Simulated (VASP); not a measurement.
A run of VASP 6.6.1:

File INCAR:

```
SYSTEM = WS2
PREC = Accurate ; ENCUT = 400
EDIFF = 1E-6 ; ISMEAR = 0
SIGMA = 0.04 ; LREAL = .FALSE.
LASPH = .TRUE. ; NELM = 120
ALGO = Normal ; ISIF = 2
LWAVE = .FALSE. ; LCHARG = .FALSE.
LDIPOL = .TRUE. ; IDIPOL = 3
DIPOL = 0.5 0.5 0.368 ; GGA = PS
NBANDS = 20 ; GGA_COMPAT = .FALSE.
NELMDL = -8
```

KPOINTS

```
regular mesh
0
G
  12 12 1
  0 0 0
```

POSCAR

```
WS2
1.0
    3.1743810999      0.0000000000      0.0000000000
   -1.5871905499      2.7490946738      0.0000000000
    0.0000000000      0.0000000000     24.9400000000
S W
2 1
Direct
    0.6666666667      0.3333333333      0.3057284254
    0.6666666667      0.3333333333      0.4305630634
    0.3333333333      0.6666666667      0.3681442945
```

Potentials or basis: VASP PAW PBE potentials, release 64 (S, W_sv).

Run with:

```console
$ cat potpaw_PBE.64/S/POTCAR potpaw_PBE.64/W_sv/POTCAR > POTCAR
$ mpirun -np 1 vasp_std > vasp.out
```

Hardware: 1 thread of Intel Xeon 8259CL, with other jobs on the host.

Q: Estimate the wall time of this run.

A: It took 2.8 min on 1 thread of Intel Xeon 8259CL, with other jobs on the host, peak memory 0.31 GiB. Counts: scf iterations 25, k points 19.
